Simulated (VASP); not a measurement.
Write the native input for VASP 6.6.1 that does the following.

| Property | Result |
| --- | --- |
| Task | single point |
| Functional | PBEsol |
| Potentials or basis | VASP PAW PBE potentials, release 64 (Si, C) |
| Cutoff | 520 eV |
| k mesh | 12 × 12 × 1 |
| Occupations | gaussian, width 0.02 eV |
| Spin | no spin polarisation |
| Dipole correction | yes |
| Further INCAR settings | ALGO = Normal; EDIFF = 1e-06; NBANDS = 11; NELMDL = -8 |

The structure of SiC (flat sheet) lies in POSCAR:

```
SiC
1.0
    3.0853434784     -0.0000002925      0.0000000000
   -1.5426714859      2.6719859780      0.0000000000
    0.0000000000      0.0000000000     23.8000000000
Si C
1 1
Direct
    0.3333333333      0.6666666667      0.3781512605
    0.6666666667      0.3333333333      0.3781512605
```

These files were run (other wordings do the same):

INCAR

```
SYSTEM = SiC
  PREC = Accurate
  ENCUT = 520
  EDIFF = 1E-6
  ISMEAR = 0
  SIGMA = 0.02
  LREAL = .FALSE.
  LASPH = .TRUE.
  NELM = 120
  ALGO = Normal
  ISIF = 2
  LWAVE = .FALSE.
  LCHARG = .FALSE.
  LDIPOL = .TRUE.
  IDIPOL = 3
  DIPOL = 0.5 0.5 0.378
  GGA = PS
  NBANDS = 11
  GGA_COMPAT = .FALSE.
  NELMDL = -8
```

KPOINTS

```
Automatic mesh
0
G
  12 12 1
  0 0 0
```

Potentials or basis: VASP PAW PBE potentials, release 64 (Si, C).

Launch:

```console
$ cat potpaw_PBE.64/Si/POTCAR potpaw_PBE.64/C/POTCAR > POTCAR
$ mpirun -np 1 vasp_std > vasp.out
```

It gave:

| Item | Value |
| --- | --- |
| Band gap on the k mesh | 2.52 eV, indirect (least direct gap 2.56 eV) |

It took 4.1 min on 1 thread of Intel Xeon 8259CL (shared host), peak memory 0.3 GiB.
